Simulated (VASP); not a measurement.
Here is a VASP 6.6.1 calculation.

The input POSCAR:

```
BiPt2Pb
1.0
    4.3626100000      0.0000000000      0.0000000000
   -2.1813100000      3.7781300000      0.0000000000
    0.0000000000      0.0000000000      5.5242200000
Bi Pt Pb
1 2 1
Direct
    0.3333333333      0.6666666667      0.0000000000
    0.0000000000      0.0000000000      0.2501900000
    0.0000000000      0.0000000000      0.7498100000
    0.6666666667      0.3333333333      0.4963795794
```

Contents of INCAR.step1:

```
ALGO = Normal
EDIFF = 1E-4
ENCUT = 520
GGA = PE
ISMEAR = -1
LASPH = T
LCHARG = F
LREAL = F
LWAVE = T
NBANDS = 32
NELM = 60
PREC = Accurate
SIGMA = 0.1
```

File INCAR.step2:

```
ALGO = Normal
EDIFF = 1E-7
ENCUT = 520
ISIF = 2
ISMEAR = -1
ISTART = 1
LASPH = T
LCHARG = T
LELF = T
LMIXTAU = T
LREAL = F
LVHAR = T
LWAVE = F
METAGGA = R2SCAN
NBANDS = 32
NELM = 60
PREC = Accurate
SIGMA = 0.1
```

Contents of KPOINTS:

```
k-points
0
Gamma
  7 7 5
```

Potentials or basis: VASP PAW PBE potentials, release 64 (Bi_d, Pt, Pb_d).

Run with:

```sh
$ cat potpaw_PBE.64/Bi_d/POTCAR potpaw_PBE.64/Pt/POTCAR potpaw_PBE.64/Pb_d/POTCAR > POTCAR
$ cp INCAR.step1 INCAR
$ mpirun -np 1 vasp_std > vasp.out
$ cp INCAR.step2 INCAR
$ mpirun -np 1 vasp_std > vasp.out
```

Problem. Predict the largest force.

Solution. 0.104 eV/Å.

Problem. What does it give for the pressure?

Solution. 0.0 GPa.

Forces in eV/Å, atoms in the order of the input:
```
Bi   0.000  0.000 -0.057
Pt   0.000  0.000 -0.011
Pt   0.000  0.000 -0.037
Pb   0.000  0.000  0.104
```

Caveat: the PAW data sets were made with another functional, which shifts forces and pressure a little.

Time and hardware: the r2SCAN single point behind this (4 atoms in its input) took 2.8 min of wall time on one MPI rank of AMD EPYC 9R45 (Zen 5). The host was shared with other jobs, which can slow a run.
